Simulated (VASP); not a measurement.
# SnS2 in VASP: further runs

The runs below take SnS2 through relaxation of cell and atoms, single point, with PBEsol, PBE, vdW-DF-cx, B3LYP.

Program: VASP 6.6.1. These are calculated values, not measurements. Logs are shortened: lines on timing, memory, paths and dates and some standing lists are left out, and cuts for length are marked.

### Step 1. The cell of the first run

Symmetry: P-3m1, No. 164, trigonal system. The conventional cell has a = 3.639 Å, b = 3.639 Å, c = 5.868 Å, α = 90.00°, β = 90.00°, γ = 120.00°. Within 3.4 Å of Sn (site symmetry -3m) lie 6 S at 2.56 Å. S (site symmetry 3m) has 3 Sn at 2.56 Å within 3.4 Å.

### Step 2. Relaxation of cell and atoms, PBEsol

File INCAR:

```
PREC = Accurate
ENCUT = 500
EDIFF = 1E-7
ISMEAR = 1
SIGMA = 0.15
LREAL = False
LASPH = True
NELM = 120
ALGO = Normal
ISIF = 3
LWAVE = False
LCHARG = False
GGA = PS
IBRION = 2
NSW = 60
EDIFFG = -0.01
GGA_COMPAT = False
NELMIN = 4
```

File KPOINTS:

```
Automatic mesh
0
Gamma
  8 8 5
```

File POSCAR:

```
SnS2
1.0
    3.6390000000      0.0000000000      0.0000000000
   -1.8195000000      3.1514664444      0.0000000000
    0.0000000000      0.0000000000      5.8680000000
Sn S
1 2
Direct
    0.0000000000      0.0000000000      0.0000000000
    0.6666666667      0.3333333333      0.7500000000
    0.3333333333      0.6666666667      0.2500000000
```

Potentials or basis: VASP PAW PBE potentials, release 64 (Sn_d, S).

Started as:

```console
$ cat potpaw_PBE.64/Sn_d/POTCAR potpaw_PBE.64/S/POTCAR > POTCAR
$ mpirun -np 1 vasp_std > vasp.out
```

OUTCAR:

```text
PREC = Accurate
   ENCUT = 500
   EDIFF = 1E-7
   ISMEAR = 1
   LREAL = False
   LASPH = True
   NELM = 120
   ISIF = 3
   GGA = PS
   IBRION = 2
   NSW = 60
   EDIFFG = -0.01
   NELMIN = 4

 ion  position               nearest neighbor table
   1  0.000  0.000  0.000-   2 2.56   3 2.56   2 2.56   3 2.56   2 2.56   3 2.56
   2  0.667  0.333  0.750-   1 2.56   1 2.56   1 2.56
   3  0.333  0.667  0.250-   1 2.56   1 2.56   1 2.56

  LATTYP: Found a hexagonal cell.
 ALAT       =     3.6390000000
 C/A-ratio  =     1.6125309151

  Lattice vectors:

 A1 = (   3.6390000000,   0.0000000000,   0.0000000000)
 A2 = (  -1.8195000000,   3.1514664444,   0.0000000000)
 A3 = (   0.0000000000,   0.0000000000,   5.8680000000)

Analysis of symmetry for initial positions (statically):
=====================================================================
 Subroutine PRICEL returns:
 Original cell was already a primitive cell.

 Routine SETGRP: Setting up the symmetry group for a
 hexagonal supercell.

 Subroutine GETGRP returns: Found 12 space group operations
 (whereof 12 operations were pure point group operations)
 out of a pool of 24 trial point group operations.

The static configuration has the point symmetry D_3d.

Analysis of symmetry for dynamics (positions and initial velocities):
=====================================================================
 Subroutine PRICEL returns:
 Original cell was already a primitive cell.

 Routine SETGRP: Setting up the symmetry group for a
 hexagonal supercell.

 Subroutine GETGRP returns: Found 12 space group operations
 (whereof 12 operations were pure point group operations)
 out of a pool of 24 trial point group operations.

The dynamic configuration has the point symmetry D_3d.

 Subroutine INISYM returns: Found 12 space group operations
 (whereof 12 operations are pure point group operations),
 and found     1 'primitive' translations

----------------------------------------------------------------------------------------

                                     Primitive cell

  volume of cell :      67.2953

[... 109 lines left out ...]
     AMIX     =   0.40;   BMIX     =  1.00
     AMIX_MAG =   1.60;   BMIX_MAG =  1.00
  volume/ion in A,a.u.               =      22.43       151.38
  Fermi-wavevector in a.u.,A,eV,Ry     =   1.192352  2.253218 19.343434  1.421702
  Thomas-Fermi vector in A             =   2.328392
   LORBIT       =      0    0 simple, 1 ext, 2 COOP (PROOUT), +10 PAW based schemes
   GGA     = PS    functional components
   LHFCALC =     F    Hartree Fock is set to
   AEXX    =    0.0000 exact exchange contribution
   IVDW    =     0    specifies the selected vdW correction
   LEPSILON=     F    determine dielectric tensor
   LRPA    =     F    only Hartree local field effects (RPA)
 conjugate gradient relaxation of ions
 non-spin polarized calculation
 Methfessel and Paxton  Order N= 1 SIGMA  =   0.15
  energy-cutoff  :      500.00
  volume of cell :       67.30
 maximum number of plane-waves:      1737
 NGX is ok and might be reduce to    28
   NGX = 13   NGY = 13   NGZ = 21

--------------------------------------- Ionic step        1  -------------------------------------------

 number of electron      26.0000007 magnetization

 Free energy of the ion-electron system (eV)
  ---------------------------------------------------
  ext. energy  EPLUGINS =         0.00000000
  ---------------------------------------------------
  free energy    TOTEN  =       -14.26470520 eV

  energy without entropy =      -14.26739612  energy(sigma->0) =      -14.26560217

------------------------ aborting loop because EDIFF is reached ----------------------------------------

  FORCE on cell =-STRESS in cart. coord.  units (eV):
  Direction    XX          YY          ZZ          XY          YZ          ZX
  --------------------------------------------------------------------------------------
  -------------------------------------------------------------------------------------
  Total        0.4593517      0.4593517      0.4512880      0.0000000     -0.0000000      0.0000000
  in kB       10.9363166     10.9363166     10.7443347      0.0000000     -0.0000000      0.0000000
  external PRESSURE =      10.8723227 kB  Pullay stress =       0.0000000 kB
[... 92 lines left out ...]
  FREE ENERGIE OF THE ION-ELECTRON SYSTEM (eV)
  ---------------------------------------------------
  free  energy   TOTEN  =       -14.2674872780 eV

  energy  without entropy=      -14.2703833419  energy(sigma->0) =      -14.26845263

[... ionic steps 4 to 9 ...]

--------------------------------------- Ionic step       10  -------------------------------------------

 number of electron      26.0000009 magnetization

------------------------ aborting loop because EDIFF is reached ----------------------------------------
[... 69 lines left out ...]
--------------------------------------- Ionic step       12  -------------------------------------------

 number of electron      26.0000008 magnetization

 Free energy of the ion-electron system (eV)
  ---------------------------------------------------
  ext. energy  EPLUGINS =         0.00000000
  ---------------------------------------------------
  free energy    TOTEN  =       -14.26866597 eV

  energy without entropy =      -14.27313321  energy(sigma->0) =      -14.27015505

 E-fermi :   4.3668     XC(G=0):  -9.6955

 val. band max:        4.3112305331   @ k =   0.1250   0.1250   0.0000
 cond. band min:       5.7454809773   @ k =   0.5000   0.0000   0.4000
 fundamental gap:      1.4342504442
 Fermi energy:         4.3667861177

 k-point     1 :       0.0000    0.0000    0.0000
  band No.  band energies     occupation
      1     -16.4491      2.00000
      2     -16.4491      2.00000
      3     -16.4063      2.00000
      4     -16.3779      2.00000
      5     -16.3779      2.00000
      6      -9.3852      2.00000
[... 457 lines left out ...]
      4     -16.3744      2.00000
      5     -16.3456      2.00000
      6      -7.5501      2.00000
[... 9 lines left out ...]
     16      10.8694      0.00000
     17      11.4781      0.00000

 [... further k-points ...]

------------------------ aborting loop because EDIFF is reached ----------------------------------------

  FORCE on cell =-STRESS in cart. coord.  units (eV):
  Direction    XX          YY          ZZ          XY          YZ          ZX
  --------------------------------------------------------------------------------------
  -------------------------------------------------------------------------------------
  Total       -0.0091543     -0.0091543      0.0200538      0.0000000      0.0000000     -0.0000000
  in kB       -0.2116972     -0.2116972      0.4637528      0.0000000      0.0000000     -0.0000000
  external PRESSURE =       0.0134528 kB  Pullay stress =       0.0000000 kB
[... 18 lines left out ...]
  FREE ENERGIE OF THE ION-ELECTRON SYSTEM (eV)
  ---------------------------------------------------
  free  energy   TOTEN  =       -14.2686659714 eV

  energy  without entropy=      -14.2731332108  energy(sigma->0) =      -14.27015505

 reached required accuracy - stopping structural energy minimisation
```

OSZICAR:

```text
N       E                     dE             d eps       ncg     rms          rms(c)
DAV:   1     0.199945347426E+03    0.19995E+03   -0.12430E+04  1360   0.178E+03
DAV:   2     0.873219363985E+01   -0.19121E+03   -0.18775E+03  1427   0.406E+02
DAV:   3    -0.139875482247E+02   -0.22720E+02   -0.22058E+02  1774   0.127E+02
DAV:   4    -0.147038427298E+02   -0.71629E+00   -0.71562E+00  1623   0.239E+01
[... 111 lines left out ...]
DAV:   3    -0.142686748661E+02    0.55695E-04   -0.12051E-04  1819   0.173E-01    0.193E-02
DAV:   4    -0.142686679311E+02    0.69350E-05   -0.19897E-05  2137   0.593E-02    0.857E-03
DAV:   5    -0.142686663732E+02    0.15579E-05   -0.94832E-07  1739   0.872E-03    0.194E-03
DAV:   6    -0.142686660455E+02    0.32765E-06   -0.50308E-08   975   0.292E-03    0.491E-04
DAV:   7    -0.142686659714E+02    0.74126E-07   -0.32866E-08   779   0.251E-03
  12 F= -.14268666E+02 E0= -.14270155E+02  d E =-.129050E-04
```

CONTCAR:

```text
SnS2
   1.00000000000000
     3.6534287009830479    0.0000000000000000   -0.0000000000000000
    -1.8267143504915240    3.1639620659952659   -0.0000000000000000
    -0.0000000000000001    0.0000000000000003    5.9936012305594648
  Sn              S
     1     2
Direct
     0.0000000000000000    0.0000000000000000    0.0000000000000000
     0.6666666667000030    0.3333333332999970    0.7544447021031175
     0.3333333332999970    0.6666666667000030    0.2455552978968825

  0.00000000E+00  0.00000000E+00  0.00000000E+00
  0.00000000E+00  0.00000000E+00  0.00000000E+00
  0.00000000E+00  0.00000000E+00  0.00000000E+00
```

Run time: 6.9 min. Hardware: 1 thread of Intel Xeon 8259CL, shared host; peak memory 0.22 GiB.

Results:

- Free energy: -14.2687 eV
- Relaxed volume: 23.09 Å³/atom
- Relaxed cell: a = 3.653 Å, b = 3.653 Å, c = 5.994 Å, α = 90.00°, β = 90.00°, γ = 120.00°
- Space group after relaxing (to 0.1 Å): P-3m1 (No. 164)
- Energy gained by relaxing: 1.3 meV/atom
- Ionic steps: 12
- Pressure after relaxing: 0.0 GPa
- Largest force after relaxing: 0.006 eV/Å
- Band gap on the k mesh: 1.43 eV (least direct gap 1.83 eV)

Forces on the atoms (eV/Å):
```
Sn   0.000  0.000  0.000
S    0.000  0.000 -0.006
S    0.000  0.000  0.006
```

Step by step:
| step | energy change (eV) | largest force (eV/Å) | pressure (GPa) | volume (Å³) |
| --- | --- | --- | --- | --- |
| 1 | 0.0000 | 0.0932 | 1.09 | 67.30 |
| 2 | -0.0004 | 0.1643 | -0.89 | 68.79 |
| 3 | -0.0028 | 0.0422 | 0.04 | 68.06 |
| 4 | -0.0029 | 0.0323 | 0.03 | 68.14 |
| 5 | -0.0031 | 0.0093 | 0.01 | 68.31 |
| 6 | -0.0032 | 0.0095 | 0.01 | 68.37 |
| 7 | -0.0036 | 0.0096 | 0.03 | 68.54 |
| 8 | -0.0039 | 0.0062 | 0.06 | 68.89 |
| 9 | -0.0039 | 0.0038 | 0.08 | 69.06 |
| 10 | -0.0038 | 0.0289 | -0.21 | 69.45 |
| 11 | -0.0039 | 0.0125 | -0.03 | 69.19 |
| 12 | -0.0040 | 0.0056 | 0.00 | 69.28 |

Final structure:
```
Sn S
1.0
     3.65343    0.00000    0.00000
    -1.82671    3.16396    0.00000
     0.00000    0.00000    5.99360
Sn S
1 2
Direct
  0.00000 0.00000 0.00000
  0.66667 0.33333 0.75444
  0.33333 0.66667 0.24556
```

Caveat: the PAW data sets were made with another functional, which shifts forces and pressure a little; spin-orbit coupling is left out, which moves the levels of the heavy elements; an odd mesh through Γ misses points on the zone boundary, where band edges can lie; this functional lacks dispersion, which binds the layers, so the pressure and a relaxed spacing across them are unreliable. Zero-point motion and thermal expansion aren't in these numbers.

### Step 3. Single point, PBE, non-collinear spin, zero start, spin-orbit coupling

File INCAR:

```
SYSTEM = SnS2
ALGO = Normal
EDIFF = 1E-6
ENCUT = 500
GGA = PE
GGA_COMPAT = .FALSE.
ISIF = 2
ISMEAR = 0
LASPH = .TRUE.
LCHARG = .TRUE.
LORBIT = 11
LORBMOM = .TRUE.
LREAL = .FALSE.
LSORBIT = .TRUE.
LVHAR = .TRUE.
LWAVE = .FALSE.
MAGMOM = 0 0 0 0 0 0 0 0 0
NBANDS = 39
NELM = 200
PREC = Accurate
SIGMA = 0.01
```

File KPOINTS:

```
k-points
0
G
  8 8 5
  0 0 0
```

POSCAR is that of step 2.

Potentials or basis: VASP PAW PBE potentials, release 64 (Sn_d, S).

Started as:

```console
$ cat potpaw_PBE.64/Sn_d/POTCAR potpaw_PBE.64/S/POTCAR > POTCAR
$ mpirun -np 1 vasp_ncl > vasp.out
```

Wall time 5.6 min (1 thread of Intel Xeon 8259CL, shared host); peak memory 0.41 GiB.

Results (log left out):

* Free energy: -13.1836 eV
* Pressure: 4.2 GPa
* Largest force: 0.239 eV/Å
* Net moment: 0.00 μB per cell
* Valence electrons inside the program's atomic spheres: Sn 12.23; S 3.71

Forces on the atoms (eV/Å):
```
Sn   0.000  0.000  0.000
S    0.000  0.000 -0.239
S    0.000  0.000  0.239
```

Stress tensor (GPa, compression positive):
```
4.27 0.00 0.00
0.00 4.27 0.00
0.00 0.00 3.94
```

Moments on the atoms (μB; x, y, z):
```
Sn  0.00 0.00 0.00
S   0.00 0.00 0.00
S   0.00 0.00 0.00
```

Caveat: the cell stands under pressure; this functional lacks dispersion, which binds the layers, so the pressure and a relaxed spacing across them are unreliable.

### Step 4. Single point, vdW-DF-cx (last atom moved by 0.04 Å along z, cell strained by -1.0% along z)

File INCAR:

```
SYSTEM = SnS2
GGA = CX
LUSE_VDW = .TRUE.
AGGAC = 0.0
ISMEAR = 0
SIGMA = 0.03
LWAVE = .FALSE.
LCHARG = .FALSE.
ISIF = 2
PREC = Accurate
LASPH = .TRUE.
LREAL = .FALSE.
ALGO = Normal
EDIFF = 1E-6
NELM = 120
GGA_COMPAT = .FALSE.
ENCUT = 690
EFERMI = MIDGAP
NBANDS = 35
```

File KPOINTS:

```
Automatic mesh
0
Gamma
  14 14 8
  0 0 0
```

File POSCAR:

```
SnS2
1.0
    3.6390000000      0.0000000000      0.0000000000
   -1.8195000000      3.1514664444      0.0000000000
    0.0000000000      0.0000000000      5.8093200000
Sn S
1 2
Direct
    0.0000000000      0.0000000000      0.0000000000
    0.6666666700      0.3333333300      0.7500000000
    0.3333333300      0.6666666700      0.2568166300
```

Started as:

```console
$ cat potpaw_PBE.64/Sn_d/POTCAR potpaw_PBE.64/S/POTCAR > POTCAR
$ mpirun -np 1 vasp_std > vasp.out
```

It took 5.5 min on 1 thread of AMD EPYC 9R45 (Zen 5), shared host; peak memory 0.8 GiB.

Results (log left out):

```yaml
Free_energy: -7.3853 eV
Pressure: 1.7 GPa
Largest_force: 0.367 eV/Å
Band_gap_on_the_k_mesh: 1.28 eV (least direct gap 1.85 eV)
```

Forces in eV/Å, atoms in the order of the input:
```
Sn   0.000  0.000  0.353
S    0.000  0.000 -0.367
S    0.000  0.000  0.014
```

Stress tensor (GPa, compression positive):
```
1.76 0.00 0.00
0.00 1.76 0.00
0.00 0.00 1.66
```

Levels at points of the mesh, in eV from the valence-band top:
```
           k point  band 10  band 11  band 12  band 13  band 14  band 15  band 16  band 17
(0.00, 0.00, 0.00)    -0.73    -0.42    -0.42    -0.01     1.83     3.55     5.34     5.34
(0.50, 0.00, 0.00)    -2.91    -2.65    -1.20    -0.34     1.64     4.35     5.78     5.96
(0.00, 0.00, 0.50)    -0.83    -0.83    -0.26    -0.26     3.06     3.64     5.04     5.04
(0.50, 0.00, 0.50)    -2.46    -1.87    -0.84    -0.75     1.39     4.56     5.39     6.32
```

Caveat: the cell differs from its parent crystal (last atom moved by 0.04 Å along z, cell strained by -1.0% along z); the PAW data sets were made with another functional, which shifts forces and pressure a little; spin-orbit coupling is left out, which moves the levels of the heavy elements.

### Step 5. Single point, B3LYP

File POSCAR:

```
SnS2
1.0
    3.6390000000      0.0000000000      0.0000000000
   -1.8195000000      3.1514664444      0.0000000000
    0.0000000000      0.0000000000      5.8680000000
Sn S
1 2
Direct
    0.0000000000      0.0000000000      0.0000000000
    0.6666666667      0.3333333333      0.7500000000
    0.3333333333      0.6666666667      0.2500000000
```

File INCAR.step1:

```
PREC     = Accurate       # precision mode
ENCUT    = 400            # plane-wave cutoff, eV
EDIFF    = 1E-5           # SCF threshold, eV
ISMEAR   = -1             # smearing method
SIGMA    = 0.05           # smearing width, eV
LREAL    = F              # projectors in reciprocal space
LASPH    = T              # aspherical terms in the spheres
NELM     = 120            # most SCF steps
ALGO     = Normal         # electronic algorithm
ISIF     = 2              # what is computed and relaxed
LWAVE    = T              # write WAVECAR
LCHARG   = F              # write CHGCAR
NBANDS   = 20             # bands
GGA      = PE             # functional
GGA_COMPAT= F
```

File INCAR.step2:

```
PREC     = Accurate       # precision mode
ENCUT    = 400            # plane-wave cutoff, eV
EDIFF    = 1E-6           # SCF threshold, eV
ISMEAR   = -1             # smearing method
SIGMA    = 0.05           # smearing width, eV
LREAL    = F              # projectors in reciprocal space
LASPH    = T              # aspherical terms in the spheres
NELM     = 120            # most SCF steps
ALGO     = Normal         # electronic algorithm
ISIF     = 2              # what is computed and relaxed
LWAVE    = F              # write WAVECAR
LCHARG   = F              # write CHGCAR
GGA      = B3             # functional
LHFCALC  = T              # exact exchange
AEXX     = 0.2            # exact-exchange fraction
AGGAX    = 0.72         
AGGAC    = 0.81         
ALDAC    = 0.19         
PRECFOCK = Normal       
NBANDS   = 20             # bands
ISTART   = 1            
GGA_COMPAT= F
```

File KPOINTS:

```
regular mesh
0
Gamma
  5 5 3
```

Started as:

```console
$ cat potpaw_PBE.64/Sn_d/POTCAR potpaw_PBE.64/S/POTCAR > POTCAR
$ cp INCAR.step1 INCAR
$ mpirun -np 1 vasp_std > vasp.out
$ cp INCAR.step2 INCAR
$ mpirun -np 1 vasp_std > vasp.out
```

It took 11 min on 1 thread of Intel Xeon Platinum 8488C (Sapphire Rapids), shared host; peak memory 0.16 GiB.

Results (log left out):

* Free energy: -15.1350 eV
* Pressure: 5.1 GPa
* Largest force: 0.022 eV/Å
* Band gap on the k mesh: 2.75 eV (least direct gap 3.25 eV)

Forces in eV/Å, atoms in the order of the input:
```
Sn   0.000  0.000  0.000
S    0.000  0.000 -0.022
S    0.000  0.000  0.022
```

Stress tensor (GPa, compression positive):
```
5.85 0.00 0.00
0.00 5.85 0.00
0.00 0.00 3.62
```

Levels at points of the mesh, in eV from the valence-band top:
| k point | band 9 | band 10 | band 11 | band 12 | band 13 | band 14 | band 15 | band 16 | band 17 | band 18 |
| --- | --- | --- | --- | --- | --- | --- | --- | --- | --- | --- |
| (0.00, 0.00, 0.00) | -0.66 | -0.66 | -0.31 | -0.31 | 0.00 | 3.28 | 5.17 | 7.00 | 7.00 | 10.68 |

Caveat: the cell stands under pressure; the PAW data sets were made with another functional, which shifts forces and pressure a little; spin-orbit coupling is left out, which moves the levels of the heavy elements; an odd mesh through Γ misses points on the zone boundary, where band edges can lie; this functional lacks dispersion, which binds the layers, so the pressure and a relaxed spacing across them are unreliable.

### Step 6. Overview

| task | level | spin | cell | k mesh | cutoff (eV) | smearing | dipole correction | tolerance level | purpose | grid for exact exchange (PRECFOCK) | share of exact exchange | gap on the mesh (eV) | pressure (GPa) | largest force (eV/Å) |
| --- | --- | --- | --- | --- | --- | --- | --- | --- | --- | --- | --- | --- | --- | --- |
| relaxation of cell and atoms | PBEsol | off | relaxed from a = 3.639, b = 3.639, c = 5.868 Å, angles 90.0, 90.0, 120.0°, 3 atoms, atomic positions A | 8 × 8 × 5 | 500 | methfessel-paxton 0.15 eV | no | - | - | - | - | 1.43 | 0.0 | 0.01 |
| single point | PBE | non-collinear, zero start, SOC | a = 3.639, b = 3.639, c = 5.868 Å, angles 90.0, 90.0, 120.0°, 3 atoms, atomic positions A | 8 × 8 × 5 | 500 | gaussian 0.01 eV | no | - | - | - | - | - | 4.2 | 0.24 |
| single point | vdW-DF-cx | off | a = 3.639, b = 3.639, c = 5.809 Å, angles 90.0, 90.0, 120.0°, 3 atoms, atomic positions B | 14 × 14 × 8 | 690 | gaussian 0.03 eV | - | standard | energy | - | - | 1.28 | 1.7 | 0.37 |
| single point | B3LYP | off | a = 3.639, b = 3.639, c = 5.868 Å, angles 90.0, 90.0, 120.0°, 3 atoms, atomic positions A | 5 × 5 × 3 | 400 | fermi-dirac 0.05 eV | no | - | - | Normal | 0.2 | 2.75 | 5.1 | 0.02 |

Alike in all rows: potentials or basis VASP PAW PBE potentials, release 64 (Sn_d, S).

Caveats: the PAW data sets were made with another functional, which shifts forces and pressure a little (at least some runs); spin-orbit coupling is left out, which moves the levels of the heavy elements (at least some runs); this functional lacks dispersion, which binds the layers, so the pressure and a relaxed spacing across them are unreliable (at least some runs); an odd mesh through Γ misses points on the zone boundary, where band edges can lie (at least some runs); the cell stands under pressure (at least some runs).

Total energies depend on the potentials used, so only differences within one code and one set of settings carry meaning.
